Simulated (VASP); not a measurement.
Wanted: the native input for a VASP 6.6.1 run.

```yaml
Task: single point
Functional: r2SCAN
Potentials_or_basis: VASP PAW PBE potentials, release 64 (Te, Mo_sv)
Cutoff: 550 eV
k_mesh: 12 × 12 × 2
Occupations: fermi-dirac, width 0.02 eV
Spin: no spin polarisation
Dipole_correction: no
Further_INCAR_settings: ALGO = Normal; EDIFF = 1e-06; NBANDS = 35
```

Te2Mo:

```
CELL_PARAMETERS angstrom
3.51520 0.00000 0.00000
-1.75760 3.04425 0.00000
0.00000 0.00000 14.52828
ATOMIC_POSITIONS crystal
Te 0.33333 0.66667 0.62575
Te 0.66667 0.33333 0.12575
Te 0.33333 0.66667 0.87425
Te 0.66667 0.33333 0.37425
Mo 0.33333 0.66667 0.25000
Mo 0.66667 0.33333 0.75000
```

One way to write it, as run:

POSCAR

```
Te2Mo
1.0
    3.5151999415      0.0000000000      0.0000000000
   -1.7575999707      3.0442524487      0.0000000000
    0.0000000000      0.0000000000     14.5282790700
Te Mo
4 2
Direct
    0.3333333333      0.6666666667      0.6257539914
    0.6666666667      0.3333333333      0.1257539914
    0.3333333333      0.6666666667      0.8742460086
    0.6666666667      0.3333333333      0.3742460086
    0.3333333333      0.6666666667      0.2500000000
    0.6666666667      0.3333333333      0.7500000000
```

INCAR.step1

```
ALGO = Normal ; EDIFF = 1E-5
ENCUT = 550 ; GGA = PE
GGA_COMPAT = False ; ISMEAR = -1
LASPH = True ; LCHARG = False
LREAL = False ; LWAVE = True
NBANDS = 35 ; NELM = 120
PREC = Accurate ; SIGMA = 0.02
```

INCAR.step2

```
ALGO = Normal ; EDIFF = 1E-6
ENCUT = 550 ; GGA_COMPAT = False
ISIF = 2 ; ISMEAR = -1
ISTART = 1 ; LASPH = True
LCHARG = False ; LMIXTAU = True
LREAL = False ; LWAVE = False
METAGGA = R2SCAN ; NBANDS = 35
NELM = 120 ; PREC = Accurate
SIGMA = 0.02
```

KPOINTS

```
k-points
0
Gamma
  12 12 2
```

Potentials or basis: VASP PAW PBE potentials, release 64 (Te, Mo_sv).

The run is started by

```bash
$ cat potpaw_PBE.64/Te/POTCAR potpaw_PBE.64/Mo_sv/POTCAR > POTCAR
$ cp INCAR.step1 INCAR
$ mpirun -np 1 vasp_std > vasp.out
$ cp INCAR.step2 INCAR
$ mpirun -np 1 vasp_std > vasp.out
```

Results of the run:

```
Pressure               : 1.8 GPa
Largest force          : 0.028 eV/Å
Band gap on the k mesh : 1.01 eV (least direct gap 1.16 eV)
```

Caveat: the PAW data sets were made with another functional, which shifts forces and pressure a little; spin-orbit coupling is left out, which moves the levels of the heavy elements.

Wall time 23 min on 1 thread of Oxide Virtual Turin-like Processor (shared host), peak memory 0.4 GiB.
